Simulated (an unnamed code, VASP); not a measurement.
**Rh: VASP beside the unnamed code**

```
CELL_PARAMETERS angstrom
2.73700 0.00000 0.00000
-1.36850 2.37031 0.00000
0.00000 0.00000 8.89800
ATOMIC_POSITIONS crystal
Rh 0.00000 0.00000 0.00000
Rh 0.33333 0.66667 0.25000
Rh 0.00000 0.00000 0.50000
Rh 0.66667 0.33333 0.75000
```

Alike in both runs: task single point; functional LDA; k mesh 18 × 18 × 6; occupations gaussian, width 0.15 eV; no spin polarisation.

|  | VASP | unnamed code |
| --- | --- | --- |
| version | VASP 6.6.1 | unnamed code |
| potentials or method | VASP PAW LDA potentials, release 64 (Rh_pv), cutoff 520 eV | scalar-relativistic, plane waves, PAW |
| valence electrons in the cell | 60 | 68 |

|  | VASP | unnamed code | unnamed code less VASP |
| --- | --- | --- | --- |
| gap on the k mesh at the Fermi level (eV) | none | none | - |
| pressure (GPa) | -21.0 | -21.7 | -0.64 |
| traceless stress, the component that is largest in VASP (GPa) | 0.47 | 0.46 | -0.003 |

LDA's correlation is that of Perdew and Zunger in VASP and of Perdew and Wang (1992) in the unnamed code. A gap of «none» marks a metal or a gap that the smearing closes. VASP's potentials hold 60 valence electrons a cell and the unnamed code's 68, so a difference there can come from the potentials and not from the codes.

Time and hardware:

|  | VASP | unnamed code |
| --- | --- | --- |
| wall time | not given | 15 s |
| run on | 1 core | 2 threads |
| processor | Intel Xeon Platinum 8259CL (Skylake/Cascade Lake) | Arm Neoverse N1 |
| launch command | `mpirun -np 1 vasp_std > vasp.out` | `dft run input.yaml --threads 2 --pin off --max-ram 4096MiB --backend cpu --events-out ev --progress --plain --runs-dir out` |

Each time is that of a single run on a shared host, so it is rough. A run may also have computed things that aren't shown. The unnamed code was a development build.
